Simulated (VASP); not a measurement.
Input of a VASP 6.6.1 run:

File INCAR:

```
PREC = Accurate ; ENCUT = 520
EDIFF = 1E-7 ; ISMEAR = 0
SIGMA = 0.1 ; LREAL = False
LASPH = True ; NELM = 60
ALGO = Normal ; ISIF = 2
LWAVE = False ; LCHARG = False
GGA = PE ; NBANDS = 40
```

The input KPOINTS:

```
Automatic mesh
0
Gamma
  8 8 8
```

The input POSCAR:

```
MnOsC4N4
1.0
    5.6379286590      0.0000000000      0.0000000000
    0.0000000000      5.6379286590      0.0000000000
    0.0000000000      0.0000000000      5.6379286590
Mn Os C N
1 1 4 4
Direct
    0.0000000000      0.0000000000      0.0000000000
    0.5000000000      0.5000000000      0.5000000000
    0.1842497689      0.1842497689      0.1842497689
    0.1842497689      0.8157502311      0.8157502311
    0.8157502311      0.1842497689      0.8157502311
    0.8157502311      0.8157502311      0.1842497689
    0.3084533752      0.3084533752      0.3084533752
    0.3084533752      0.6915466248      0.6915466248
    0.6915466248      0.3084533752      0.6915466248
    0.6915466248      0.6915466248      0.3084533752
```

Potentials or basis: VASP PAW PBE potentials, release 64 (Mn_pv, Os, C, N).

Launch:

```bash
$ cat potpaw_PBE.64/Mn_pv/POTCAR potpaw_PBE.64/Os/POTCAR potpaw_PBE.64/C/POTCAR potpaw_PBE.64/N/POTCAR > POTCAR
$ mpirun -np 1 vasp_std > vasp.out
```

Problem. What does it give for the pressure?

Solution. 0.6 GPa.

Problem. Estimate the largest force.

Solution. 0.120 eV/Å.

Forces on the atoms (eV/Å):
```
Mn   0.000  0.000  0.000
Os   0.000  0.000  0.000
C   -0.069 -0.069 -0.069
C   -0.069  0.069  0.069
C    0.069 -0.069  0.069
C    0.069  0.069 -0.069
N   -0.063 -0.063 -0.063
N   -0.063  0.063  0.063
N    0.063 -0.063  0.063
N    0.063  0.063 -0.063
```

Caveat: spin-orbit coupling is left out, which moves the levels of the heavy elements; the run has no spin polarisation. Spin polarisation is off, so any magnetic state and its effect on volume and gap are missing.

The PBE single point behind this (10 atoms in its input) took 8 min of wall time on one MPI rank of Intel Xeon Platinum 8488C (Sapphire Rapids). The host was shared with other jobs.
